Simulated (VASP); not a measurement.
# Co (Pm-3m) in VASP: further runs

Runs on Co. Level: LDA. Tasks: relaxation of cell and atoms.

All numbers are computed with VASP 6.6.1; they aren't measurements. Logs are shortened: lines on timing, memory, paths and dates and some standing lists are left out, and cuts for length are marked.

## (1) The cell of the first run

It takes space group Pm-3m (No. 221, cubic). The conventional cell has a = 2.019 Å, b = 2.019 Å, c = 2.019 Å, α = 90.00°, β = 90.00°, γ = 90.00°. Within 2.7 Å of Co (site symmetry m-3m) lie 6 Co at 2.02 Å.

This isn't the form of Co at room conditions, which is hcp.

## (2) Relaxation of cell and atoms, LDA, collinear spin, ferromagnetic start, target pressure 100 GPa, at which the enthalpy is minimised

File INCAR:

```
PREC = Accurate
ENCUT = 600
EDIFF = 1E-6
ISMEAR = -1
SIGMA = 0.1
LREAL = False
LASPH = True
NELM = 150
ALGO = Normal
ISIF = 3
LWAVE = False
LCHARG = False
ISPIN = 2
MAGMOM = 1.7
LORBIT = 11
LMAXMIX = 4
IBRION = 2
NSW = 60
EDIFFG = -0.005
PSTRESS = 1000.0
```

File KPOINTS:

```
Automatic mesh
0
Gamma
  19 19 19
```

File POSCAR:

```
Co
1.0
    2.0192621719      0.0000000000      0.0000000000
    0.0000000000      2.0192621719      0.0000000000
    0.0000000000      0.0000000000      2.0192621719
Co
1
Direct
    0.0000000000      0.0000000000      0.0000000000
```

Potentials or basis: VASP PAW LDA potentials, release 64 (Co).

The run is started by

```console
$ cat potpaw_LDA.64/Co/POTCAR > POTCAR
$ mpirun -np 1 vasp_std > vasp.out
```

OUTCAR:

```text
PREC = Accurate
   ENCUT = 600
   EDIFF = 1E-6
   ISMEAR = -1
   LREAL = False
   LASPH = True
   NELM = 150
   ISIF = 3
   ISPIN = 2
   LORBIT = 11
   IBRION = 2
   NSW = 60
   EDIFFG = -0.005
   PSTRESS = 1000.0

 ion  position               nearest neighbor table
   1  0.000  0.000  0.000-

  LATTYP: Found a simple cubic cell.
 ALAT       =     2.0192621719

  Lattice vectors:

 A1 = (   2.0192621719,   0.0000000000,   0.0000000000)
 A2 = (   0.0000000000,   2.0192621719,   0.0000000000)
 A3 = (   0.0000000000,   0.0000000000,   2.0192621719)

Analysis of symmetry for initial positions (statically):
=====================================================================
 Subroutine PRICEL returns:
 Original cell was already a primitive cell.

 Routine SETGRP: Setting up the symmetry group for a
 simple cubic supercell.

 Subroutine GETGRP returns: Found 48 space group operations
 (whereof 48 operations were pure point group operations)
 out of a pool of 48 trial point group operations.

The static configuration has the point symmetry O_h .

Analysis of symmetry for dynamics (positions and initial velocities):
=====================================================================
 Subroutine PRICEL returns:
 Original cell was already a primitive cell.

 Routine SETGRP: Setting up the symmetry group for a
 simple cubic supercell.

 Subroutine GETGRP returns: Found 48 space group operations
 (whereof 48 operations were pure point group operations)
 out of a pool of 48 trial point group operations.

The dynamic configuration has the point symmetry O_h .

Analysis of structural, dynamic, and magnetic symmetry:
=====================================================================
 Subroutine PRICEL returns:
 Original cell was already a primitive cell.

 Routine SETGRP: Setting up the symmetry group for a
 simple cubic supercell.

 Subroutine GETGRP returns: Found 48 space group operations
 (whereof 48 operations were pure point group operations)
 out of a pool of 48 trial point group operations.

The overall configuration has the point symmetry O_h .

 Subroutine INISYM returns: Found 48 space group operations
 (whereof 48 operations are pure point group operations),
 and found     1 'primitive' translations

----------------------------------------------------------------------------------------

                                     Primitive cell

  volume of cell :       8.2334

  direct lattice vectors                    reciprocal lattice vectors
     2.019262172  0.000000000  0.000000000     0.495230394  0.000000000  0.000000000
     0.000000000  2.019262172  0.000000000     0.000000000  0.495230394  0.000000000
     0.000000000  0.000000000  2.019262172     0.000000000  0.000000000  0.495230394

  length of vectors
     2.019262172  2.019262172  2.019262172     0.495230394  0.495230394  0.495230394

  position of ions in fractional coordinates (direct lattice)
     0.000000000  0.000000000  0.000000000

  ion indices of the primitive-cell ions
   primitive index   ion index
                 1           1

----------------------------------------------------------------------------------------

 KPOINTS: Automatic mesh

Automatic generation of k-mesh.
 Grid dimensions read from file:
 generate k-points for:   19   19   19

 Generating k-lattice:

  Cartesian coordinates                     Fractional coordinates (reciprocal lattice)
     0.026064758  0.000000000  0.000000000     0.052631579  0.000000000  0.000000000
     0.000000000  0.026064758  0.000000000     0.000000000  0.052631579  0.000000000
     0.000000000  0.000000000  0.026064758     0.000000000  0.000000000  0.052631579

  Length of vectors
     0.026064758  0.026064758  0.026064758

  Shift w.r.t. Gamma in fractional coordinates (k-lattice)
     0.000000000  0.000000000  0.000000000

 Subroutine IBZKPT returns following result:
 ===========================================

 Found    220 irreducible k-points:

 Following reciprocal coordinates:
            Coordinates               Weight
  0.000000  0.000000  0.000000      1.000000
  0.052632  0.000000  0.000000      6.000000
  0.105263  0.000000  0.000000      6.000000
  0.157895  0.000000  0.000000      6.000000
  0.210526  0.000000  0.000000      6.000000
  0.263158  0.000000  0.000000      6.000000
[... 16 lines left out ...]
  0.263158  0.105263  0.000000     24.000000
  0.315789  0.105263  0.000000     24.000000
 [... further k-points ...]
   k-points           NKPTS =    220   k-points in BZ     NKDIM =    220   number of bands    NBANDS=      9
   number of dos      NEDOS =    301   number of ions     NIONS =      1
   total plane-waves  NPLWV =   4096
   dimension x,y,z NGX =    16 NGY =   16 NGZ =   16
   dimension x,y,z NGXF=    32 NGYF=   32 NGZF=   32
   ions per type =               1
   NGX,Y,Z   is equivalent  to a cutoff of  13.17, 13.17, 13.17 a.u.
   NGXF,Y,Z  is equivalent  to a cutoff of  26.35, 26.35, 26.35 a.u.
 SYSTEM =  unknown system
   PREC   = accura    normal or accurate (medium, high low for compatibility)
   ISTART =      0    job   : 0-new  1-cont  2-samecut
   ICHARG =      2    charge: 1-file 2-atom 10-const
   ISPIN  =      2    spin polarized calculation?
   LNONCOLLINEAR =      F non collinear calculations
   LSORBIT =      F    spin-orbit coupling
   LASPH  =      T    aspherical Exc in radial PAW
   ENCUT  =  600.0 eV  44.10 Ry    6.64 a.u.   4.03  4.03  4.03*2*pi/ulx,y,z
   NELM   =    150;   NELMIN=  2; NELMDL= -5     # of ELM steps
   EDIFF  = 0.1E-05   stopping-criterion for ELM
   LREAL  =      F    real-space projection
   EDIFFG = -.5E-02   stopping-criterion for IOM
   NSW    =     60    number of steps for IOM
   IBRION =      2    ionic relax: 0-MD 1-quasi-New 2-CG
   NFREE  =      1    steps in history (QN), initial steepest desc. (CG)
   ISIF   =      3    stress and relaxation
   ISYM   =      2    0-nonsym 1-usesym 2-fastsym
   POTIM  = 0.5000    time-step for ionic-motion
   TEBEG  =    0.0;   TEEND  =   0.0 temperature during run
   PSTRESS= 1000.0 pullay stress
   NELECT =       9.0000    total number of electrons
   NUPDOWN=      -1.0000    fix difference up-down
   EMIN   =  10.00;   EMAX   =-10.00  energy-range for DOS
   EFERMI =   0.00;   METHOD = LEGACY
   ISMEAR =    -1;   SIGMA  =   0.10  broadening in eV -4-tet -1-fermi 0-gaus
   EFERMI_NEDOS =   21; number of points for ismear=-14 and -15
   IALGO  =     38    algorithm
   IMIX   =      4    mixing-type and parameters
     AMIX     =   0.40;   BMIX     =  1.00
     AMIX_MAG =   1.60;   BMIX_MAG =  1.00
  volume/ion in A,a.u.               =       8.23        55.56
  Fermi-wavevector in a.u.,A,eV,Ry     =   1.686409  3.186851 38.694642  2.843976
  Thomas-Fermi vector in A             =   2.769079
   LORBIT       =     11    0 simple, 1 ext, 2 COOP (PROOUT), +10 PAW based schemes
   GGA     = CA    functional components
   LHFCALC =     F    Hartree Fock is set to
   AEXX    =    0.0000 exact exchange contribution
   IVDW    =     0    specifies the selected vdW correction
   LEPSILON=     F    determine dielectric tensor
   LRPA    =     F    only Hartree local field effects (RPA)
 conjugate gradient relaxation of ions
 spin polarized calculation
  energy-cutoff  :      600.00
  volume of cell :        8.23
 maximum number of plane-waves:       289
   NGX =  9   NGY =  9   NGZ =  9

--------------------------------------- Ionic step        1  -------------------------------------------

 number of electron       8.9999997 magnetization       0.0007806

 Free energy of the ion-electron system (eV)
  ---------------------------------------------------
  ext. energy  EPLUGINS =         0.00000000
  ---------------------------------------------------
  free energy    TOTEN  =        -6.38455907 eV

  energy without entropy =       -6.32842416  energy(sigma->0) =       -6.35649162

------------------------ aborting loop because EDIFF is reached ----------------------------------------

  FORCE on cell =-STRESS in cart. coord.  units (eV):
  Direction    XX          YY          ZZ          XY          YZ          ZX
  --------------------------------------------------------------------------------------
  -------------------------------------------------------------------------------------
  Total        6.3900369      6.3900369      6.3900369      0.0000000      0.0000000     -0.0000000
  in kB     1243.4714636   1243.4714636   1243.4714636      0.0000000      0.0000000     -0.0000000
  external PRESSURE =     243.4714636 kB  Pullay stress =    1000.0000000 kB

 VOLUME and BASIS-vectors are now :
 -----------------------------------------------------------------------------
  energy-cutoff  :      600.00
  volume of cell :        8.23
      direct lattice vectors                 reciprocal lattice vectors
     2.019262172  0.000000000  0.000000000     0.495230394  0.000000000  0.000000000
     0.000000000  2.019262172  0.000000000     0.000000000  0.495230394  0.000000000
     0.000000000  0.000000000  2.019262172     0.000000000  0.000000000  0.495230394
[... 81 lines left out ...]
  FREE ENERGIE OF THE ION-ELECTRON SYSTEM (eV)
  ---------------------------------------------------
  free  energy   TOTEN  =        -6.6110839500 eV

  energy  without entropy=       -6.5516408207  energy(sigma->0) =       -6.58136239

  enthalpy is  TOTEN    =        -1.2682110316 eV   P V=        5.3428729184

--------------------------------------- Ionic step        4  -------------------------------------------

 number of electron       9.0000012 magnetization       0.0000694

 Free energy of the ion-electron system (eV)
  ---------------------------------------------------
  ext. energy  EPLUGINS =         0.00000000
  ---------------------------------------------------
  free energy    TOTEN  =        -6.59870769 eV

  energy without entropy =       -6.53946609  energy(sigma->0) =       -6.56908689

 E-fermi :  14.2453     XC(G=0): -15.0814

 val. band max:       14.2426969699   @ k =   0.1579   0.1053   0.1053
 cond. band min:      14.2572634842   @ k =   0.2632   0.2105   0.1053
 fundamental gap:      0.0145665143
 Fermi energy:        14.2453421291

 spin component 1

 k-point     1 :       0.0000    0.0000    0.0000
  band No.  band energies     occupation
      1       3.7853      1.00000
      2       8.5072      1.00000
      3       8.5072      1.00000
      4      15.0502      0.00032
      5      15.0502      0.00032
      6      15.0502      0.00032
      7      38.8434      0.00000
      8      38.8434      0.00000
      9      38.8434      0.00000

 k-point     2 :       0.0526    0.0000    0.0000
  band No.  band energies     occupation
      1       3.8979      1.00000
      2       8.5296      1.00000
      3       8.5846      1.00000
      4      14.9817      0.00063
      5      14.9817      0.00063
      6      15.0555      0.00030
      7      37.5779      0.00000
      8      39.0068      0.00000
      9      39.0068      0.00000
[... 253 lines left out ...]
 k-point    24 :       0.3158    0.1053    0.0000
  band No.  band energies     occupation
      1       7.3868      1.00000
      2       9.3581      1.00000
      3      10.7844      1.00000
      4      13.4757      0.99955
      5      13.4876      0.99949
      6      14.9567      0.00081
      7      25.8730      0.00000
      8      38.5821      0.00000
      9      44.3775      0.00000

 [... further k-points ...]

 spin component 2

 k-point     1 :       0.0000    0.0000    0.0000
  band No.  band energies     occupation
      1       3.7854      1.00000
      2       8.5072      1.00000
      3       8.5072      1.00000
      4      15.0503      0.00032
      5      15.0503      0.00032
      6      15.0503      0.00032
      7      38.8434      0.00000
      8      38.8434      0.00000
      9      38.8434      0.00000

 k-point     2 :       0.0526    0.0000    0.0000
  band No.  band energies     occupation
      1       3.8979      1.00000
      2       8.5296      1.00000
      3       8.5847      1.00000
      4      14.9818      0.00063
      5      14.9818      0.00063
      6      15.0556      0.00030
      7      37.5779      0.00000
      8      39.0069      0.00000
      9      39.0069      0.00000
[... 286 lines left out ...]
 POSITION                                       TOTAL-FORCE (eV/Angst)
 -----------------------------------------------------------------------------------
      0.00000      0.00000      0.00000         0.000000      0.000000      0.000000
 -----------------------------------------------------------------------------------
    total drift:                                0.000000      0.000000      0.000000

  FREE ENERGIE OF THE ION-ELECTRON SYSTEM (eV)
  ---------------------------------------------------
  free  energy   TOTEN  =        -6.5987076950 eV

  energy  without entropy=       -6.5394660863  energy(sigma->0) =       -6.56908689

  enthalpy is  TOTEN    =        -1.2683043062 eV   P V=        5.3304033887

 reached required accuracy - stopping structural energy minimisation

 total charge

# of ion       s       p       d       tot
------------------------------------------
    1        0.660   0.705   7.721   9.087

 magnetization (x)

# of ion       s       p       d       tot
------------------------------------------
    1        0.000   0.000   0.000   0.000
```

It took 2.3 min on 1 thread of AMD EPYC 7R43 (Zen 3), shared host; peak memory 0.11 GiB.

Results:

- Free energy: -6.5987 eV
- Relaxed volume: 8.54 Å³/atom
- Relaxed cell: a = 2.044 Å, b = 2.044 Å, c = 2.044 Å, α = 90.00°, β = 90.00°, γ = 90.00°
- Space group after relaxing (to 0.1 Å): Pm-3m (No. 221)
- Energy change on relaxing (the run minimises the enthalpy): -214.1 meV/atom
- Ionic steps: 4
- Pressure after relaxing: 100.0 GPa
- Net moment: 0.00 μB per cell

Step by step:
```csv
step,energy change (eV),largest force (eV/Å),pressure (GPa),volume (Å³)
1,0.0000,0.0000,124.35,8.23
2,-0.7112,0.0000,32.42,9.82
3,-0.2265,0.0000,98.50,8.56
4,-0.2141,0.0000,99.97,8.54
```

Final structure:
```
Co
1.0
     2.04404    0.00000    0.00000
     0.00000    2.04404    0.00000
     0.00000    0.00000    2.04404
Co
1
Direct
  0.00000 0.00000 0.00000
```

Caveat: the cell is relaxed towards a set pressure, so the run minimises the enthalpy, not the energy; the moments typed at the start vanished in this run.

## (3) Relaxation of cell and atoms, LDA, collinear spin, ferromagnetic start, target pressure 100 GPa, at which the enthalpy is minimised

This run uses another cell than the first one, of 8.60 Å³/atom.

File INCAR:

```
SYSTEM = Co
PREC = Accurate ; ENCUT = 600
EDIFF = 1E-6 ; ISMEAR = -1
SIGMA = 0.1 ; LREAL = .FALSE.
LASPH = .TRUE. ; NELM = 150
ALGO = Normal ; ISIF = 3
LWAVE = .FALSE. ; LCHARG = .FALSE.
ISPIN = 2 ; MAGMOM = 1.7
LORBIT = 11 ; LMAXMIX = 4
IBRION = 2 ; NSW = 32
EDIFFG = -0.005 ; PSTRESS = 1000.0
```

File KPOINTS:

```
Automatic mesh
0
G
  19 19 19
  0 0 0
```

File POSCAR:

```
Co
1.0
    2.0487457229      0.0000000000      0.0000000000
    0.0000000000      2.0487457229      0.0000000000
    0.0000000000      0.0000000000      2.0487457229
Co
1
Direct
    0.0000000000      0.0000000000      0.0000000000
```

Potentials or basis: VASP PAW LDA potentials, release 64 (Co).

The run is started by

```console
$ cat potpaw_LDA.64/Co/POTCAR > POTCAR
$ mpirun -np 1 vasp_std > vasp.out
```

Run time: 95 s. Hardware: 1 thread of AMD EPYC 7R43 (Zen 3), shared host; peak memory 0.11 GiB.

The run converged. Its results:

```
Free energy                                                : -6.5990 eV
Relaxed volume                                             : 8.54 Å³/atom
Relaxed cell                                               : a = 2.044 Å, b = 2.044 Å, c = 2.044 Å, α = 90.00°, β = 90.00°, γ = 90.00°
Space group after relaxing (to 0.1 Å)                      : Pm-3m (No. 221)
Energy change on relaxing (the run minimises the enthalpy) : +36.1 meV/atom
Ionic steps                                                : 3
Pressure after relaxing                                    : 100.0 GPa
Net moment                                                 : 0.00 μB per cell
```

The path:
```tsv
step	energy change (eV)	largest force (eV/Å)	pressure (GPa)	volume (Å³)
1	0.0000	0.0000	95.62	8.60
2	0.1924	0.0000	117.85	8.31
3	0.0361	0.0000	99.99	8.54
```

Final structure:
```
Co
1.0
     2.04404    0.00000    0.00000
     0.00000    2.04404    0.00000
     0.00000    0.00000    2.04404
Co
1
Direct
  0.00000 0.00000 0.00000
```

Levels at points of the mesh, in eV from the Fermi level:
Spin up:
| k point | band 3 | band 4 | band 5 | band 6 | band 7 | band 8 |
| --- | --- | --- | --- | --- | --- | --- |
| (0.00, 0.00, 0.00) | -5.74 | 0.80 | 0.80 | 0.80 | 24.60 | 24.60 |
Spin down:
| k point | band 2 | band 3 | band 4 | band 5 | band 6 | band 7 | band 8 | band 9 |
| --- | --- | --- | --- | --- | --- | --- | --- | --- |
| (0.00, 0.00, 0.00) | -5.74 | -5.74 | 0.80 | 0.80 | 0.80 | 24.60 | 24.60 | 24.60 |

Caveat: the cell is relaxed towards a set pressure, so the run minimises the enthalpy, not the energy; the moments typed at the start vanished in this run.
